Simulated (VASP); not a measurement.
# AlGa3N4 (P1) in VASP: a series of runs, part 2 of 2

VASP 6.6.1.

## Step 3: Single point, r2SCAN (atoms displaced along a vibrational mode)

File POSCAR:

```
AlGa3N4
1.0
    5.1389202019      0.0000000000      0.0000171885
    0.0000000000      3.1634143063      0.0000000000
   -0.0036943786      0.0000000000      5.4769945779
Al Ga N
1 3 4
Direct
    0.0005828853      0.5022834501      0.6672982354
    0.4991712869      0.4971066428      0.3350606988
    0.4992511917      0.0237085607      0.8314570704
    0.9998609984     -0.0220016863      0.1661913851
    0.1194130440      0.4825963292      0.3406010344
    0.1173310426      0.0023057682      0.8259310373
    0.6202395499     -0.0022643753      0.1661937141
    0.6317500112      0.5188696775      0.6672678245
```

File INCAR.step1:

```
SYSTEM = AlGa3N4
ALGO = Normal
EDIFF = 1E-4
ENCUT = 520
GGA = PE
ISMEAR = 0
LASPH = .True.
LCHARG = .False.
LREAL = .False.
LWAVE = .True.
NBANDS = 41
NELM = 60
PREC = Accurate
SIGMA = 0.05
```

File INCAR.step2:

```
SYSTEM = AlGa3N4
ALGO = Normal
EDIFF = 1E-7
ENCUT = 520
ISIF = 2
ISMEAR = 0
ISTART = 1
LASPH = .True.
LCHARG = .False.
LMIXTAU = .True.
LREAL = .False.
LWAVE = .False.
METAGGA = R2SCAN
NBANDS = 41
NELM = 60
PREC = Accurate
SIGMA = 0.05
```

File KPOINTS:

```
k-points
0
Gamma
  6 8 4
  0 0 0
```

Potentials or basis: VASP PAW PBE potentials, release 64 (Al, Ga_d, N).

Launch:

```bash
> cat potpaw_PBE.64/Al/POTCAR potpaw_PBE.64/Ga_d/POTCAR potpaw_PBE.64/N/POTCAR > POTCAR
> cp INCAR.step1 INCAR
> mpirun -np 1 vasp_std > vasp.out
> cp INCAR.step2 INCAR
> mpirun -np 1 vasp_std > vasp.out
```

OUTCAR:

```text
SYSTEM = AlGa3N4
   EDIFF = 1E-7
   ENCUT = 520
   ISIF = 2
   ISMEAR = 0
   ISTART = 1
   LASPH = .True.
   LREAL = .False.
   METAGGA = R2SCAN
   NELM = 60
   PREC = Accurate

 ion  position               nearest neighbor table
   1  0.001  0.502  0.667-   5 1.89   8 1.90   6 1.90   6 1.90   3 3.11   4 3.12   3 3.12   4 3.13

   2  0.499  0.497  0.335-   7 1.93   7 1.94   8 1.94   5 1.95
   3  0.499  0.024  0.831-   8 1.93   7 1.94   8 1.96   6 1.96   1 3.11   1 3.12
   4  1.000  0.978  0.166-   5 1.94   7 1.95   5 1.96   6 1.96   1 3.12   1 3.13
   5  0.119  0.483  0.341-   1 1.89   4 1.94   2 1.95   4 1.96
   6  0.117  0.002  0.826-   1 1.90   1 1.90   4 1.96   3 1.96
[... 1274 lines left out ...]
  in kB        6.6565115      5.6137725      7.9317052      0.4736251     -2.2380934      0.0454345
  external PRESSURE =       6.7339964 kB  Pullay stress =       0.0000000 kB

 VOLUME and BASIS-vectors are now :
 -----------------------------------------------------------------------------
  energy-cutoff  :      520.00
  volume of cell :       89.04
      direct lattice vectors                 reciprocal lattice vectors
     5.138920202  0.000000000  0.000017188     0.194593408  0.000000000  0.000131258
     0.000000000  3.163414306  0.000000000     0.000000000  0.316114142  0.000000000
    -0.003694379  0.000000000  5.476994578    -0.000000611  0.000000000  0.182581886

 POSITION                                       TOTAL-FORCE (eV/Angst)
 -----------------------------------------------------------------------------------
      0.00053      1.58893      3.65479        -0.008292     -0.014904     -0.012712
      2.56396      1.57255      1.83513        -0.006341      0.049248      0.015397
      2.56254      0.07500      4.55389        -0.018037     -0.406504      0.026494
      5.13759      3.09381      0.91025        -0.006582      0.377223     -0.028328
      0.61240      1.52665      1.86547        -0.018515      0.054203      0.093555
      0.59990      0.00729      4.52362        -0.040267     -0.007312     -0.059426
      3.18675      3.15625      0.91025         0.005693      0.006383     -0.018298
      3.24405      1.64140      3.65463         0.092341     -0.058337     -0.016681
 -----------------------------------------------------------------------------------
    total drift:                               -0.025363      0.001981      0.002131

  FREE ENERGIE OF THE ION-ELECTRON SYSTEM (eV)
  ---------------------------------------------------
  free  energy   TOTEN  =       -84.8975283683 eV

  energy  without entropy=      -84.8975283683  energy(sigma->0) =      -84.89752837
```

OUTCAR.step1:

```text
SYSTEM = AlGa3N4
   EDIFF = 1E-4
   ENCUT = 520
   GGA = PE
   ISMEAR = 0
   LASPH = .True.
   LREAL = .False.
   NELM = 60
[... 1303 lines left out ...]
      0.59990      0.00729      4.52362        -0.052218     -0.007100     -0.076783
      3.18675      3.15625      0.91025         0.006663      0.005056     -0.016003
      3.24405      1.64140      3.65463         0.105606     -0.038042     -0.013941
 -----------------------------------------------------------------------------------
    total drift:                               -0.002629     -0.000039      0.001900

  FREE ENERGIE OF THE ION-ELECTRON SYSTEM (eV)
  ---------------------------------------------------
  free  energy   TOTEN  =       -51.2635208983 eV

  energy  without entropy=      -51.2635208983  energy(sigma->0) =      -51.26352090
```

Wall time 9.8 min (1 thread of Intel Xeon 6975P-C (Granite Rapids), shared host); peak memory 0.4 GiB.

Results:

- Free energy: -84.8975 eV
- Pressure: 0.7 GPa
- Largest force: 0.408 eV/Å
- Band gap on the k mesh: 2.87 eV

Forces on the atoms (eV/Å):
```
Al  -0.008 -0.015 -0.013
Ga  -0.006  0.049  0.015
Ga  -0.018 -0.407  0.026
Ga  -0.007  0.377 -0.028
N   -0.019  0.054  0.094
N   -0.040 -0.007 -0.059
N    0.006  0.006 -0.018
N    0.092 -0.058 -0.017
```

Caveat: the cell differs from its parent crystal (atoms displaced along a vibrational mode); the PAW data sets were made with another functional, which shifts forces and pressure a little.

## Step 4: Single point, r2SCAN (atoms displaced along a vibrational mode)

File POSCAR:

```
AlGa3N4
1.0
    5.1389202019      0.0000000000      0.0000171885
    0.0000000000      3.1634143063      0.0000000000
   -0.0036943786      0.0000000000      5.4769945779
Al Ga N
1 3 4
Direct
    0.0005828853      0.5013700701      0.6672982354
    0.4991712869      0.4982639857      0.3350606988
    0.4992511917      0.0142251364      0.8314570704
    0.9998609984     -0.0132010118      0.1661913851
    0.1194130440      0.4895577975      0.3406010344
    0.1173310426      0.0013834609      0.8259310373
    0.6202395499     -0.0013586252      0.1661937141
    0.6317500112      0.5113218065      0.6672678245
```

File INCAR.step1:

```
ALGO     = Normal         # electronic algorithm
EDIFF    = 1E-4           # SCF threshold, eV
ENCUT    = 520            # plane-wave cutoff, eV
GGA      = PE             # functional
ISMEAR   = 0              # smearing method
LASPH    = T              # aspherical terms in the spheres
LCHARG   = F              # write CHGCAR
LREAL    = F              # projectors in reciprocal space
LWAVE    = T              # write WAVECAR
NBANDS   = 41             # bands
NELM     = 60             # most SCF steps
PREC     = Accurate       # precision mode
SIGMA    = 0.05           # smearing width, eV
```

File INCAR.step2:

```
ALGO     = Normal         # electronic algorithm
EDIFF    = 1E-6           # SCF threshold, eV
ENCUT    = 520            # plane-wave cutoff, eV
ISIF     = 2              # what is computed and relaxed
ISMEAR   = 0              # smearing method
ISTART   = 1            
LASPH    = T              # aspherical terms in the spheres
LCHARG   = F              # write CHGCAR
LMIXTAU  = T            
LREAL    = F              # projectors in reciprocal space
LWAVE    = F              # write WAVECAR
METAGGA  = R2SCAN         # meta-GGA
NBANDS   = 41             # bands
NELM     = 60             # most SCF steps
PREC     = Accurate       # precision mode
SIGMA    = 0.05           # smearing width, eV
```

File KPOINTS:

```
k-points
0
Gamma
  6 8 4
```

Potentials or basis: VASP PAW PBE potentials, release 64 (Al, Ga_d, N).

Launch:

```bash
> cat potpaw_PBE.64/Al/POTCAR potpaw_PBE.64/Ga_d/POTCAR potpaw_PBE.64/N/POTCAR > POTCAR
> cp INCAR.step1 INCAR
> mpirun -np 1 vasp_std > vasp.out
> cp INCAR.step2 INCAR
> mpirun -np 1 vasp_std > vasp.out
```

OUTCAR:

```text
EDIFF = 1E-6
   ENCUT = 520
   ISIF = 2
   ISMEAR = 0
   ISTART = 1
   LASPH = T
   LREAL = F
   METAGGA = R2SCAN
   NELM = 60
   PREC = Accurate

 ion  position               nearest neighbor table
   1  0.001  0.501  0.667-   5 1.89   8 1.90   6 1.90   6 1.90   3 3.12   3 3.13   4 3.13
   2  0.499  0.498  0.335-   7 1.93   7 1.94   8 1.94   5 1.95
   3  0.499  0.014  0.831-   8 1.94   7 1.94   8 1.95   6 1.96   1 3.12   1 3.13
   4  1.000  0.987  0.166-   5 1.94   7 1.95   5 1.95   6 1.96   1 3.13
   5  0.119  0.490  0.341-   1 1.89   4 1.94   2 1.95   4 1.95
   6  0.117  0.001  0.826-   1 1.90   1 1.90   4 1.96   3 1.96
   7  0.620  0.999  0.166-   2 1.93   3 1.94   2 1.94   4 1.95
   8  0.632  0.511  0.667-   1 1.90   3 1.94   2 1.94   3 1.95

  LATTYP: Found a simple monoclinic cell.
 ALAT       =     5.1389202019
 B/A-ratio  =     0.6155795735
 C/A-ratio  =     1.0657872877
 COS(beta)  =    -0.0006711817

  Lattice vectors:

 A1 = (   5.1389202019,   0.0000000000,   0.0000171885)
 A2 = (   0.0000000000,   3.1634143063,   0.0000000000)
 A3 = (  -0.0036943786,   0.0000000000,   5.4769945779)

[... 186 lines left out ...]

 E-fermi :   5.6045     XC(G=0): -12.3734

 val. band max:        5.3116762209   @ k =   0.0000   0.0000   0.0000
 cond. band min:       8.1893276607   @ k =   0.0000   0.0000   0.0000
 fundamental gap:      2.8776514398
 Fermi energy:         5.6044788209

 k-point     1 :       0.0000    0.0000    0.0000
  band No.  band energies     occupation
      1     -11.3249      2.00000
      2     -10.3087      2.00000
      3     -10.1141      2.00000
      4      -9.8054      2.00000
      5      -8.3406      2.00000
      6      -8.3358      2.00000
[... 1045 lines left out ...]
     40      15.7615      0.00000
     41      15.8848      0.00000

 [... further k-points ...]
[... 5 lines left out ...]
  --------------------------------------------------------------------------------------
  -------------------------------------------------------------------------------------
  Total        0.3982031      0.3922097      0.4434370      0.0160668     -0.0813284      0.0002760
  in kB        7.1654754      7.0576262      7.9794378      0.2891149     -1.4634651      0.0049666
  external PRESSURE =       7.4008464 kB  Pullay stress =       0.0000000 kB

 VOLUME and BASIS-vectors are now :
 -----------------------------------------------------------------------------
  energy-cutoff  :      520.00
  volume of cell :       89.04
      direct lattice vectors                 reciprocal lattice vectors
     5.138920202  0.000000000  0.000017188     0.194593408  0.000000000  0.000131258
     0.000000000  3.163414306  0.000000000     0.000000000  0.316114142  0.000000000
    -0.003694379  0.000000000  5.476994578    -0.000000611  0.000000000  0.182581886

 POSITION                                       TOTAL-FORCE (eV/Angst)
 -----------------------------------------------------------------------------------
      0.00053      1.58604      3.65479        -0.005066     -0.008399     -0.006252
      2.56396      1.57622      1.83513        -0.003174      0.030514      0.008605
      2.56254      0.04500      4.55389        -0.016431     -0.239371      0.008516
      5.13759      3.12165      0.91025        -0.007970      0.218862     -0.014527
      0.61240      1.54867      1.86547        -0.019510      0.032830      0.082412
      0.59990      0.00438      4.52362        -0.042030     -0.003920     -0.066960
      3.18675      3.15912      0.91025         0.005019      0.004360     -0.008209
      3.24405      1.61752      3.65463         0.089161     -0.034875     -0.003586
 -----------------------------------------------------------------------------------
    total drift:                               -0.039091     -0.003182     -0.002884

  FREE ENERGIE OF THE ION-ELECTRON SYSTEM (eV)
  ---------------------------------------------------
  free  energy   TOTEN  =       -84.9176106042 eV

  energy  without entropy=      -84.9176106042  energy(sigma->0) =      -84.91761060
```

OSZICAR.step1:

```text
N       E                     dE             d eps       ncg     rms          rms(c)
DAV:   1     0.639039682770E+03    0.63904E+03   -0.27960E+04  9124   0.260E+03
DAV:   2     0.571596336601E+02   -0.58188E+03   -0.54187E+03  8736   0.649E+02
DAV:   3    -0.520883153513E+02   -0.10925E+03   -0.10620E+03  9409   0.196E+02
DAV:   4    -0.596681656047E+02   -0.75799E+01   -0.75115E+01 11226   0.550E+01
DAV:   5    -0.598605669555E+02   -0.19240E+00   -0.19199E+00  9836   0.866E+00    0.160E+01
DAV:   6    -0.509976379755E+02    0.88629E+01   -0.25405E+01 14762   0.583E+01    0.453E+00
DAV:   7    -0.513241449949E+02   -0.32651E+00   -0.44823E+00  9686   0.120E+01    0.401E+00
DAV:   8    -0.513109929104E+02    0.13152E-01   -0.46946E-01 11671   0.917E+00    0.103E+00
DAV:   9    -0.512806494980E+02    0.30343E-01   -0.13365E-01 13206   0.604E+00    0.482E-01
DAV:  10    -0.512813780058E+02   -0.72851E-03   -0.19346E-02  9843   0.106E+00    0.195E-01
DAV:  11    -0.512816603435E+02   -0.28234E-03   -0.20941E-03 12271   0.939E-01    0.394E-02
DAV:  12    -0.512817194619E+02   -0.59118E-04   -0.36849E-04  9312   0.444E-01
   1 F= -.51281719E+02 E0= -.51281719E+02  d E =-.471810E-15
```

Wall time 8.3 min (1 thread of Intel Xeon 6975P-C (Granite Rapids), shared host); peak memory 0.4 GiB.

Results:

```yaml
Free_energy: -84.9176 eV
Pressure: 0.7 GPa
Largest_force: 0.240 eV/Å
Band_gap_on_the_k_mesh: 2.88 eV
```

Forces on the atoms (eV/Å):
```
Al  -0.005 -0.008 -0.006
Ga  -0.003  0.031  0.009
Ga  -0.016 -0.239  0.009
Ga  -0.008  0.219 -0.015
N   -0.020  0.033  0.082
N   -0.042 -0.004 -0.067
N    0.005  0.004 -0.008
N    0.089 -0.035 -0.004
```

Caveat: the cell differs from its parent crystal (atoms displaced along a vibrational mode); the PAW data sets were made with another functional, which shifts forces and pressure a little.

## Step 5: Single point, r2SCAN (atoms displaced along a vibrational mode)

File POSCAR:

```
AlGa3N4
1.0
    5.1389202019      0.0000000000      0.0000171885
    0.0000000000      3.1634143063      0.0000000000
   -0.0036943786      0.0000000000      5.4769945779
Al Ga N
1 3 4
Direct
    0.0005828853      0.5004566900      0.6672982354
    0.4991712869      0.4994213286      0.3350606988
    0.4992511917      0.0047417121      0.8314570704
    0.9998609984     -0.0044003373      0.1661913851
    0.1194130440      0.4965192658      0.3406010344
    0.1173310426      0.0004611536      0.8259310373
    0.6202395499     -0.0004528751      0.1661937141
    0.6317500112      0.5037739355      0.6672678245
```

File INCAR.step1:

```
SYSTEM = AlGa3N4
ALGO = Normal ; EDIFF = 1E-4
ENCUT = 520 ; GGA = PE
ISMEAR = 0 ; LASPH = .TRUE.
LCHARG = .FALSE. ; LREAL = .FALSE.
LWAVE = .TRUE. ; NBANDS = 41
NELM = 60 ; PREC = Accurate
SIGMA = 0.05
```

File INCAR.step2:

```
SYSTEM = AlGa3N4
ALGO = Normal ; EDIFF = 1E-6
ENCUT = 520 ; ISIF = 2
ISMEAR = 0 ; ISTART = 1
LASPH = .TRUE. ; LCHARG = .FALSE.
LMIXTAU = .TRUE. ; LREAL = .FALSE.
LWAVE = .FALSE. ; METAGGA = R2SCAN
NBANDS = 41 ; NELM = 60
PREC = Accurate ; SIGMA = 0.05
```

File KPOINTS:

```
k-points
0
G
  6 8 4
  0 0 0
```

Potentials or basis: VASP PAW PBE potentials, release 64 (Al, Ga_d, N).

Launch:

```bash
> cat potpaw_PBE.64/Al/POTCAR potpaw_PBE.64/Ga_d/POTCAR potpaw_PBE.64/N/POTCAR > POTCAR
> cp INCAR.step1 INCAR
> mpirun -np 1 vasp_std > vasp.out
> cp INCAR.step2 INCAR
> mpirun -np 1 vasp_std > vasp.out
```

OUTCAR:

```text
SYSTEM = AlGa3N4
   EDIFF = 1E-6
   ENCUT = 520
   ISIF = 2
   ISMEAR = 0
   ISTART = 1
   LASPH = .TRUE.
   LREAL = .FALSE.
   METAGGA = R2SCAN
   NELM = 60
   PREC = Accurate

 ion  position               nearest neighbor table
   1  0.001  0.500  0.667-   5 1.89   8 1.90   6 1.90   6 1.90   3 3.14
   2  0.499  0.499  0.335-   7 1.93   7 1.94   8 1.94   5 1.95
   3  0.499  0.005  0.831-   7 1.94   8 1.94   8 1.95   6 1.96   1 3.14
   4  1.000  0.996  0.166-   5 1.94   5 1.95   7 1.95   6 1.96
   5  0.119  0.497  0.341-   1 1.89   4 1.94   4 1.95   2 1.95
   6  0.117  0.000  0.826-   1 1.90   1 1.90   4 1.96   3 1.96
   7  0.620  1.000  0.166-   2 1.93   2 1.94   3 1.94   4 1.95
   8  0.632  0.504  0.667-   1 1.90   3 1.94   2 1.94   3 1.95

  LATTYP: Found a simple monoclinic cell.
 ALAT       =     5.1389202019
 B/A-ratio  =     0.6155795735
 C/A-ratio  =     1.0657872877
 COS(beta)  =    -0.0006711817

  Lattice vectors:

 A1 = (   5.1389202019,   0.0000000000,   0.0000171885)
 A2 = (   0.0000000000,   3.1634143063,   0.0000000000)
 A3 = (  -0.0036943786,   0.0000000000,   5.4769945779)

Analysis of symmetry for initial positions (statically):
[... 188 lines left out ...]
 val. band max:        5.3078653555   @ k =   0.0000   0.0000   0.0000
 cond. band min:       8.1919088432   @ k =   0.0000   0.0000   0.0000
 fundamental gap:      2.8840434877
 Fermi energy:         5.5281612404

 k-point     1 :       0.0000    0.0000    0.0000
  band No.  band energies     occupation
      1     -11.3252      2.00000
      2     -10.3102      2.00000
      3     -10.1135      2.00000
      4      -9.8071      2.00000
      5      -8.3380      2.00000
      6      -8.3364      2.00000
[... 1045 lines left out ...]
     40      15.8035      0.00000
     41      15.8926      0.00000

 [... further k-points ...]
[... 5 lines left out ...]
  --------------------------------------------------------------------------------------
  -------------------------------------------------------------------------------------
  Total        0.4106627      0.3938967      0.4499161      0.0046507     -0.0214034      0.0028446
  in kB        7.3896799      7.0879824      8.0960254      0.0836868     -0.3851439      0.0511880
  external PRESSURE =       7.5245626 kB  Pullay stress =       0.0000000 kB

 VOLUME and BASIS-vectors are now :
 -----------------------------------------------------------------------------
  energy-cutoff  :      520.00
  volume of cell :       89.04
      direct lattice vectors                 reciprocal lattice vectors
     5.138920202  0.000000000  0.000017188     0.194593408  0.000000000  0.000131258
     0.000000000  3.163414306  0.000000000     0.000000000  0.316114142  0.000000000
    -0.003694379  0.000000000  5.476994578    -0.000000611  0.000000000  0.182581886

 POSITION                                       TOTAL-FORCE (eV/Angst)
 -----------------------------------------------------------------------------------
      0.00053      1.58315      3.65479        -0.004930     -0.003703     -0.003561
      2.56396      1.57988      1.83513        -0.003103      0.009334      0.004873
      2.56254      0.01500      4.55389        -0.013251     -0.082549      0.001991
      5.13759      3.14949      0.91025        -0.003148      0.080582     -0.008415
      0.61240      1.57070      1.86547        -0.020829      0.009763      0.078360
      0.59990      0.00146      4.52362        -0.044550     -0.002124     -0.070974
      3.18675      3.16198      0.91025         0.003316      0.000409     -0.003584
      3.24405      1.59365      3.65463         0.086496     -0.011712      0.001309
 -----------------------------------------------------------------------------------
    total drift:                               -0.033900      0.006239     -0.002406

  FREE ENERGIE OF THE ION-ELECTRON SYSTEM (eV)
  ---------------------------------------------------
  free  energy   TOTEN  =       -84.9276560465 eV

  energy  without entropy=      -84.9276560465  energy(sigma->0) =      -84.92765605
```

OUTCAR.step1:

```text
SYSTEM = AlGa3N4
   EDIFF = 1E-4
   ENCUT = 520
   GGA = PE
   ISMEAR = 0
   LASPH = .TRUE.
   LREAL = .FALSE.
   NELM = 60
[... 1302 lines left out ...]
      0.59990      0.00146      4.52362        -0.057707     -0.001371     -0.088846
      3.18675      3.16198      0.91025         0.003896      0.000889     -0.001906
      3.24405      1.59365      3.65463         0.099780     -0.007325      0.002247
 -----------------------------------------------------------------------------------
    total drift:                               -0.002800     -0.000088      0.001542

  FREE ENERGIE OF THE ION-ELECTRON SYSTEM (eV)
  ---------------------------------------------------
  free  energy   TOTEN  =       -51.2907899907 eV

  energy  without entropy=      -51.2907899907  energy(sigma->0) =      -51.29078999
```

Wall time 9 min (1 thread of Intel Xeon 6975P-C (Granite Rapids), shared host); peak memory 0.4 GiB.

What came out:

* Free energy: -84.9277 eV
* Pressure: 0.8 GPa
* Largest force: 0.087 eV/Å
* Band gap on the k mesh: 2.88 eV

Forces on the atoms (eV/Å):
```
Al  -0.005 -0.004 -0.004
Ga  -0.003  0.009  0.005
Ga  -0.013 -0.083  0.002
Ga  -0.003  0.081 -0.008
N   -0.021  0.010  0.078
N   -0.045 -0.002 -0.071
N    0.003  0.000 -0.004
N    0.086 -0.012  0.001
```

Caveat: the cell differs from its parent crystal (atoms displaced along a vibrational mode); the PAW data sets were made with another functional, which shifts forces and pressure a little.

## Step 6: Overview

```tsv
cell	gap on the mesh (eV)	pressure (GPa)	largest force (eV/Å)
as given, atomic positions A	2.85	0.6	0.56
as given, atomic positions B	2.87	0.7	0.41
as given, atomic positions C	2.88	0.7	0.24
as given, atomic positions D	2.88	0.8	0.09
```

Alike in all rows: task single point; level r2SCAN; potentials or basis VASP PAW PBE potentials, release 64 (Al, Ga_d, N); no spin polarisation; k mesh 6 × 8 × 4; cutoff (eV) 520; smearing gaussian 0.05 eV.

Caveats: the PAW data sets were made with another functional, which shifts forces and pressure a little.

Total energies depend on the potentials used, so only differences within one code and one set of settings carry meaning.
